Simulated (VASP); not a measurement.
# Ta (R-3m) in VASP: relaxation of cell and atoms with PBE

Aim: the relaxation of cell and atoms of Ta with PBE.

All numbers are computed with VASP 6.6.1; they aren't measurements. Logs are shortened: lines on timing, memory, paths and dates and some standing lists are left out, and cuts for length are marked.

## Step 1: The cell of the first run

It takes space group R-3m (No. 166, trigonal). The conventional cell has a = 2.900 Å, b = 2.900 Å, c = 7.714 Å, α = 90.00°, β = 90.00°, γ = 120.00°. Within 3.8 Å of Ta (site symmetry -3m) lie 12 Ta at 2.90 to 3.07 Å.

## Step 2: Relaxation of cell and atoms, PBE

Contents of INCAR:

```
SYSTEM = Ta
ALGO = Fast
EDIFF = 1E-6
EDIFFG = -0.01
ENCUT = 600
GGA = PE
IBRION = 2
ISIF = 3
ISMEAR = 0
LASPH = .TRUE.
LCHARG = .FALSE.
LREAL = .FALSE.
LWAVE = .FALSE.
NELM = 100
NSW = 65
PREC = Accurate
SIGMA = 0.1
```

Contents of KPOINTS:

```
k-points
0
G
  18 18 7
  0 0 0
```

Contents of POSCAR:

```
Ta
1.0
    2.9002948622      0.0000000000      0.0000000000
   -1.4501474311      2.5117290291      0.0000000000
    0.0000000000      0.0000000000      7.7137948391
Ta
3
Direct
    0.0000000000      0.0000000000      0.0000000000
    0.3333333333      0.6666666667      0.3333333333
    0.6666666667      0.3333333333      0.6666666667
```

Potentials or basis: VASP PAW PBE potentials, release 64 (Ta_pv).

Started as:

```console
$ cat potpaw_PBE.64/Ta_pv/POTCAR > POTCAR
$ mpirun -np 1 vasp_std > vasp.out
```

OUTCAR:

```text
SYSTEM = Ta
   EDIFF = 1E-6
   EDIFFG = -0.01
   ENCUT = 600
   GGA = PE
   IBRION = 2
   ISIF = 3
   ISMEAR = 0
   LASPH = .TRUE.
   LREAL = .FALSE.
   NELM = 100
   NSW = 65
   PREC = Accurate

 ion  position               nearest neighbor table
   1  0.000  0.000  0.000-   2 3.07   3 3.07   2 3.07   3 3.07   3 3.07   2 3.07
   2  0.333  0.667  0.333-   1 3.07   1 3.07   1 3.07   3 3.07   3 3.07   3 3.07
   3  0.667  0.333  0.667-   1 3.07   1 3.07   1 3.07   2 3.07   2 3.07   2 3.07

  LATTYP: Found a hexagonal cell.
 ALAT       =     2.9002948622
 C/A-ratio  =     2.6596588297

  Lattice vectors:

 A1 = (   2.9002948622,   0.0000000000,   0.0000000000)
 A2 = (  -1.4501474311,   2.5117290291,   0.0000000000)
 A3 = (   0.0000000000,   0.0000000000,   7.7137948391)

Analysis of symmetry for initial positions (statically):
=====================================================================
 Subroutine PRICEL returns following result:

  LATTYP: Found a trigonal (rhomboedric) cell.
 ALAT       =     3.0684372002
 COS(alpha) =     0.5532960094

  Lattice vectors:

 A1 = (   1.4501474310,  -0.8372430096,   2.5712649461)
 A2 = (  -0.0000000001,   1.6744860195,   2.5712649461)
 A3 = (  -1.4501474308,  -0.8372430099,   2.5712649469)

   3 primitive cells build up your supercell.

 Routine SETGRP: Setting up the symmetry group for a
 hexagonal supercell.

 Subroutine GETGRP returns: Found 12 space group operations
 (whereof 12 operations were pure point group operations)
 out of a pool of 24 trial point group operations.

The static configuration has the point symmetry D_3d.

Analysis of symmetry for dynamics (positions and initial velocities):
=====================================================================
 Subroutine PRICEL returns following result:

  LATTYP: Found a trigonal (rhomboedric) cell.
 ALAT       =     3.0684372002
 COS(alpha) =     0.5532960094

  Lattice vectors:

 A1 = (   1.4501474310,  -0.8372430096,   2.5712649461)
 A2 = (  -0.0000000001,   1.6744860195,   2.5712649461)
 A3 = (  -1.4501474308,  -0.8372430099,   2.5712649469)

   3 primitive cells build up your supercell.

 Routine SETGRP: Setting up the symmetry group for a
 hexagonal supercell.

 Subroutine GETGRP returns: Found 12 space group operations
 (whereof 12 operations were pure point group operations)
 out of a pool of 24 trial point group operations.

The dynamic configuration has the point symmetry D_3d.

 Subroutine INISYM returns: Found 12 space group operations
 (whereof 12 operations are pure point group operations),
 and found     3 'primitive' translations

----------------------------------------------------------------------------------------

                                     Primitive cell

  volume of cell :      18.7310

  direct lattice vectors                    reciprocal lattice vectors
     1.450147431 -0.837243010  2.571264946     0.344792529 -0.199066059  0.129637879
    -0.000000000  1.674486019  2.571264946     0.000000000  0.398132119  0.129637879
    -1.450147431 -0.837243010  2.571264947    -0.344792529 -0.199066059  0.129637879

  length of vectors
     3.068437200  3.068437200  3.068437201     0.418706536  0.418706536  0.418706536

  position of ions in fractional coordinates (direct lattice)
     0.000000000  0.000000000  0.000000000

  ion indices of the primitive-cell ions
   primitive index   ion index
                 1           1

----------------------------------------------------------------------------------------

 KPOINTS: k-points

Automatic generation of k-mesh.
 Grid dimensions read from file:
 generate k-points for:   18   18    7

 Generating k-lattice:

  Cartesian coordinates                     Fractional coordinates (reciprocal lattice)
     0.019155140  0.011059226  0.000000000     0.055555556 -0.000000000  0.000000000
     0.000000000  0.022118451  0.000000000     0.000000000  0.055555556  0.000000000
     0.000000000  0.000000000  0.018519697     0.000000000  0.000000000  0.142857143

  Length of vectors
     0.022118451  0.022118451  0.018519697

  Shift w.r.t. Gamma in fractional coordinates (k-lattice)
     0.000000000  0.000000000  0.000000000

 Subroutine IBZKPT returns following result:
 ===========================================

 Found    229 irreducible k-points:

 Following reciprocal coordinates:
            Coordinates               Weight
  0.000000  0.000000  0.000000      1.000000
  0.055556  0.000000  0.000000      6.000000
  0.111111  0.000000  0.000000      6.000000
  0.166667  0.000000  0.000000      6.000000
  0.222222  0.000000  0.000000      6.000000
  0.277778  0.000000  0.000000      6.000000
[... 16 lines left out ...]
  0.333333  0.111111  0.000000     12.000000
  0.388889  0.111111  0.000000     12.000000
 [... further k-points ...]
   k-points           NKPTS =    229   k-points in BZ     NKDIM =    229   number of bands    NBANDS=     20
   number of dos      NEDOS =    301   number of ions     NIONS =      3
   total plane-waves  NPLWV =  36864
   dimension x,y,z NGX =    24 NGY =   24 NGZ =   64
   dimension x,y,z NGXF=    48 NGYF=   48 NGZF=  128
   ions per type =               3
   NGX,Y,Z   is equivalent  to a cutoff of  13.76, 13.76, 13.79 a.u.
   NGXF,Y,Z  is equivalent  to a cutoff of  27.51, 27.51, 27.59 a.u.
 SYSTEM =  Ta
   PREC   = accura    normal or accurate (medium, high low for compatibility)
   ISTART =      0    job   : 0-new  1-cont  2-samecut
   ICHARG =      2    charge: 1-file 2-atom 10-const
   ISPIN  =      1    spin polarized calculation?
   LNONCOLLINEAR =      F non collinear calculations
   LSORBIT =      F    spin-orbit coupling
   LASPH  =      T    aspherical Exc in radial PAW
   ENCUT  =  600.0 eV  44.10 Ry    6.64 a.u.   5.79  5.79 15.41*2*pi/ulx,y,z
   NELM   =    100;   NELMIN=  2; NELMDL= -5     # of ELM steps
   EDIFF  = 0.1E-05   stopping-criterion for ELM
   LREAL  =      F    real-space projection
   EDIFFG = -.1E-01   stopping-criterion for IOM
   NSW    =     65    number of steps for IOM
   IBRION =      2    ionic relax: 0-MD 1-quasi-New 2-CG
   NFREE  =      1    steps in history (QN), initial steepest desc. (CG)
   ISIF   =      3    stress and relaxation
   ISYM   =      2    0-nonsym 1-usesym 2-fastsym
   POTIM  = 0.5000    time-step for ionic-motion
   TEBEG  =    0.0;   TEEND  =   0.0 temperature during run
   PSTRESS=    0.0 pullay stress
   NELECT =      33.0000    total number of electrons
   NUPDOWN=      -1.0000    fix difference up-down
   EMIN   =  10.00;   EMAX   =-10.00  energy-range for DOS
   EFERMI =   0.00;   METHOD = LEGACY
   ISMEAR =     0;   SIGMA  =   0.10  broadening in eV -4-tet -1-fermi 0-gaus
   EFERMI_NEDOS =   21; number of points for ismear=-14 and -15
   IALGO  =     68    algorithm
   IMIX   =      4    mixing-type and parameters
     AMIX     =   0.40;   BMIX     =  1.00
     AMIX_MAG =   1.60;   BMIX_MAG =  1.00
  volume/ion in A,a.u.               =      18.73       126.40
  Fermi-wavevector in a.u.,A,eV,Ry     =   1.370940  2.590701 25.571833  1.879477
  Thomas-Fermi vector in A             =   2.496681
   LORBIT       =      0    0 simple, 1 ext, 2 COOP (PROOUT), +10 PAW based schemes
   GGA     = PE    functional components
   LHFCALC =     F    Hartree Fock is set to
   AEXX    =    0.0000 exact exchange contribution
   IVDW    =     0    specifies the selected vdW correction
   LEPSILON=     F    determine dielectric tensor
   LRPA    =     F    only Hartree local field effects (RPA)
 conjugate gradient relaxation of ions
 non-spin polarized calculation
 RMM-DIIS sequential band-by-band and
 Gauss-broadening in eV      SIGMA  =   0.10
  energy-cutoff  :      600.00
  volume of cell :       56.19
 maximum number of plane-waves:      1897
   NGX = 11   NGY = 11   NGZ = 31

--------------------------------------- Ionic step        1  -------------------------------------------

 number of electron      33.0000001 magnetization

 Free energy of the ion-electron system (eV)
  ---------------------------------------------------
  ext. energy  EPLUGINS =         0.00000000
  ---------------------------------------------------
  free energy    TOTEN  =       -34.66963722 eV

  energy without entropy =      -34.64962080  energy(sigma->0) =      -34.65962901

------------------------ aborting loop because EDIFF is reached ----------------------------------------

  FORCE on cell =-STRESS in cart. coord.  units (eV):
  Direction    XX          YY          ZZ          XY          YZ          ZX
  --------------------------------------------------------------------------------------
  -------------------------------------------------------------------------------------
  Total        0.9410869      0.9410869     -0.9891047      0.0000000      0.0000000      0.0000000
  in kB       26.8322621     26.8322621    -28.2013445      0.0000000      0.0000000      0.0000000
  external PRESSURE =       8.4877265 kB  Pullay stress =       0.0000000 kB
[... 92 lines left out ...]
  FREE ENERGIE OF THE ION-ELECTRON SYSTEM (eV)
  ---------------------------------------------------
  free  energy   TOTEN  =       -34.7070254510 eV

  energy  without entropy=      -34.6865110245  energy(sigma->0) =      -34.69676824

[... ionic steps 4 to 10 ...]

--------------------------------------- Ionic step       11  -------------------------------------------

 number of electron      32.9999996 magnetization

------------------------ aborting loop because EDIFF is reached ----------------------------------------
[... 69 lines left out ...]
--------------------------------------- Ionic step       13  -------------------------------------------

 number of electron      32.9999996 magnetization

 Free energy of the ion-electron system (eV)
  ---------------------------------------------------
  ext. energy  EPLUGINS =         0.00000000
  ---------------------------------------------------
  free energy    TOTEN  =       -34.72909987 eV

  energy without entropy =      -34.71026127  energy(sigma->0) =      -34.71968057

 E-fermi :   5.5028     XC(G=0): -12.3962

 val. band max:        5.4995762179   @ k =   0.3889   0.0000   0.1429
 cond. band min:       5.5029496696   @ k =   0.3889   0.0556   0.4286
 fundamental gap:      0.0033734517
 Fermi energy:         5.5027709186

 k-point     1 :       0.0000    0.0000    0.0000
  band No.  band energies     occupation
      1     -28.9026      2.00000
      2     -28.9026      2.00000
      3     -28.2367      2.00000
      4     -28.2367      2.00000
      5     -28.2367      2.00000
      6     -28.2367      2.00000
[... 541 lines left out ...]
     19       7.0024      0.00000
     20       7.2814      0.00000

 [... further k-points ...]

------------------------ aborting loop because EDIFF is reached ----------------------------------------

  FORCE on cell =-STRESS in cart. coord.  units (eV):
  Direction    XX          YY          ZZ          XY          YZ          ZX
  --------------------------------------------------------------------------------------
  -------------------------------------------------------------------------------------
  Total        0.0158855      0.0158855      0.0024427      0.0000000      0.0000000      0.0000000
  in kB        0.4505858      0.4505858      0.0692860      0.0000000      0.0000000      0.0000000
  external PRESSURE =       0.3234858 kB  Pullay stress =       0.0000000 kB
[... 18 lines left out ...]
  FREE ENERGIE OF THE ION-ELECTRON SYSTEM (eV)
  ---------------------------------------------------
  free  energy   TOTEN  =       -34.7290998708 eV

  energy  without entropy=      -34.7102612723  energy(sigma->0) =      -34.71968057

 reached required accuracy - stopping structural energy minimisation
```

Run time: 12 min. Hardware: 1 thread of Intel Xeon 6975P-C (Granite Rapids), shared host; peak memory 0.39 GiB.

Results:

| Property | Result |
| --- | --- |
| Free energy | -34.7291 eV |
| Relaxed volume | 18.83 Å³/atom |
| Relaxed cell | a = 2.985 Å, b = 2.985 Å, c = 7.320 Å, α = 90.00°, β = 90.00°, γ = 120.00° |
| Space group after relaxing (to 0.1 Å) | Fm-3m (No. 225) |
| Energy gained by relaxing | 19.8 meV/atom |
| Ionic steps | 13 |
| Pressure after relaxing | 0.0 GPa |
| Band gap on the k mesh | zero (an odd number of electrons rules out a gap without spin polarisation) |

Step by step:
```csv
step,energy change (eV),largest force (eV/Å),pressure (GPa),volume (Å³)
1,0.0000,0.0000,0.85,56.19
2,-0.0292,0.0000,-1.80,56.99
3,-0.0374,0.0000,-3.47,57.55
4,-0.0523,0.0000,-2.24,57.17
5,-0.0586,0.0000,-0.91,56.76
6,-0.0586,0.0000,-0.78,56.72
7,-0.0586,0.0000,-0.84,56.74
8,-0.0593,0.0000,-0.38,56.60
9,-0.0594,0.0000,-0.09,56.52
10,-0.0594,0.0000,-0.06,56.51
11,-0.0595,0.0000,-0.04,56.50
12,-0.0595,0.0000,0.11,56.47
13,-0.0595,0.0000,0.03,56.49
```

Final structure:
```
Ta
1.0
     2.98492    0.00000    0.00000
    -1.49246    2.58501    0.00000
     0.00000    0.00000    7.32047
Ta
3
Direct
  0.00000 0.00000 0.00000
  0.33333 0.66667 0.33333
  0.66667 0.33333 0.66667
```

Caveat: spin-orbit coupling is left out, which moves the levels of the heavy elements.
